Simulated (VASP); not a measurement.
Here is a VASP 6.6.1 calculation.

Contents of INCAR:

```
SYSTEM = Si
PREC = Accurate
ENCUT = 500
EDIFF = 1E-7
ISMEAR = 0
SIGMA = 0.02
LREAL = .FALSE.
LASPH = .TRUE.
NELM = 120
ALGO = Normal
ISIF = 3
LWAVE = .FALSE.
LCHARG = .FALSE.
GGA = CA
IBRION = 2
NSW = 100
EDIFFG = -0.002
GGA_COMPAT = .FALSE.
NELMIN = 4
```

The input KPOINTS:

```
Automatic mesh
0
G
  12 12 12
  0 0 0
```

Contents of POSCAR:

```
Si
1.0
    0.0000000000      2.7007329052      2.7007329052
    2.7007329052      0.0000000000      2.7007329052
    2.7007329052      2.7007329052      0.0000000000
Si
2
Direct
    0.0000000000      0.0000000000      0.0000000000
    0.2500000000      0.2500000000      0.2500000000
```

Potentials or basis: VASP PAW LDA potentials, release 64 (Si).

Command:

```sh
$ cat potpaw_LDA.64/Si/POTCAR > POTCAR
$ mpirun -np 1 vasp_std > vasp.out
```

Question: What does it give for the band gap on the k mesh?

Answer: 0.44 eV (least direct gap 2.53 eV).

Question: What does it give for the space group after relaxing (to 0.1 Å)?

Answer: Fd-3m (No. 227).

Question: What does it give for the relaxed cell?

Answer: a = 3.820 Å, b = 3.820 Å, c = 3.820 Å, α = 60.00°, β = 60.00°, γ = 60.00°.

Final structure:
```
Si
1.0
     0.00000    2.70140    2.70140
     2.70140    0.00000    2.70140
     2.70140    2.70140    0.00000
Si
2
Direct
  0.00000 0.00000 0.00000
  0.25000 0.25000 0.25000
```

A k mesh can miss the band edges.

Time and hardware: the LDA cell relaxation behind this (2 atoms in its input) took 28 s on one MPI rank of Intel Xeon 8481C. The host was shared, so the time is rough.
